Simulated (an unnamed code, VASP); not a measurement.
## InS3: VASP beside the unnamed code

```
CELL_PARAMETERS angstrom
5.55098 0.00000 0.00000
-2.77549 4.80729 0.00000
0.00000 0.00000 6.78406
ATOMIC_POSITIONS crystal
In 0.33333 0.66667 0.25000
In 0.66667 0.33333 0.75000
S 0.88527 0.22108 0.25000
S 0.66420 0.88527 0.75000
S 0.77892 0.66420 0.25000
S 0.11473 0.77892 0.75000
S 0.33580 0.11473 0.25000
S 0.22108 0.33580 0.75000
```

Alike in both runs: functional PBE; k mesh 12 × 12 × 6; occupations gaussian, width 0.1 eV; no spin polarisation.

The unnamed code relaxed the structure, and its values are those at the end. VASP's run is a single point on that final structure, the one shown.

```csv
,VASP,unnamed code
version,VASP 6.6.1,unnamed code
potentials or method,"VASP PAW PBE potentials, release 64 (In_d, S)","scalar-relativistic, plane waves, PAW"
plane-wave cutoff (eV),500,420
valence electrons in the cell,62,62
```

The unnamed code gave:

```
gap on the k mesh at the Fermi level (eV) : none
pressure (GPa)                            : 0.0
rms of the force components (eV/Å)        : 0.001
```

**Question.** Estimate VASP's values.

**Answer.** gap on the k mesh at the Fermi level (eV): none; pressure (GPa): -0.1; rms of the force components (eV/Å): 0.005.

A gap of «none» marks a metal or a gap that the smearing closes. With one functional, cell and mesh, what is left measures potentials, basis and numerics.

Time and hardware:

- unnamed code: 240 s of wall time on 1 thread of an Intel Xeon Platinum 8581C (Emerald Rapids), started by `dft run input.yaml --threads 1 --pin off --max-ram 2560MiB --backend cpu --events-out ev --progress --plain --runs-dir out`.

Each time is that of a single run on a shared host, so it is rough. The unnamed code's time covers its whole relaxation, of 10 steps. The unnamed code was a development build. These times show the scale of the cost.
